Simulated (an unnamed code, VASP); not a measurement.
## Two plane-wave programs on ZnS

```
Zn S
1.0
     3.84924    0.00000    0.00000
    -1.92462    3.33354    0.00000
     0.00000    0.00000   25.14313
Zn S
8 8
Direct
  0.00000 0.00000 0.00000
  0.33333 0.66667 0.12500
  0.66667 0.33333 0.25000
  0.00000 0.00000 0.37500
  0.33333 0.66667 0.50000
  0.00000 0.00000 0.62500
  0.66667 0.33333 0.75000
  0.33333 0.66667 0.87500
  0.00000 0.00000 0.09375
  0.33333 0.66667 0.21875
  0.66667 0.33333 0.34375
  0.00000 0.00000 0.46875
  0.33333 0.66667 0.59375
  0.00000 0.00000 0.71875
  0.66667 0.33333 0.84375
  0.33333 0.66667 0.96875
```

Alike in both runs: functional PBE; k mesh 6 × 6 × 2; occupations gaussian, width 0.03 eV; no spin polarisation.

The unnamed code relaxed the structure, and its values are those at the end. VASP's run is a single point on that final structure, the one shown.

|  | VASP | unnamed code |
| --- | --- | --- |
| version | VASP 6.6.1 | unnamed code |
| potentials or method | VASP PAW PBE potentials, release 64 (Zn, S) | scalar-relativistic, plane waves, PAW |
| plane-wave cutoff (eV) | 400 | 420 |
| valence electrons in the cell | 144 | 144 |

```csv
,VASP,unnamed code,unnamed code less VASP
gap on the k mesh at the Fermi level (eV),2.03,2.03,-0.004
least direct gap on the mesh (eV),2.03,2.03,-0.004
rms of the force components (eV/Å),0.008,0.008,-0.0001
```

The unnamed code's warnings: structure snapped to symmetry.

Cost of the runs:

- unnamed code: 14 s of wall time on 4 threads of an Intel Xeon Platinum 8375C (Ice Lake), started by `dft run input.yaml --threads 4 --pin off --max-ram 10240MiB --backend cpu --events-out ev --progress --plain --runs-dir out`.

Each time is that of a single run on a shared host, so it is rough. The unnamed code's time covers its whole relaxation, of 2 steps. The unnamed code was a development build.
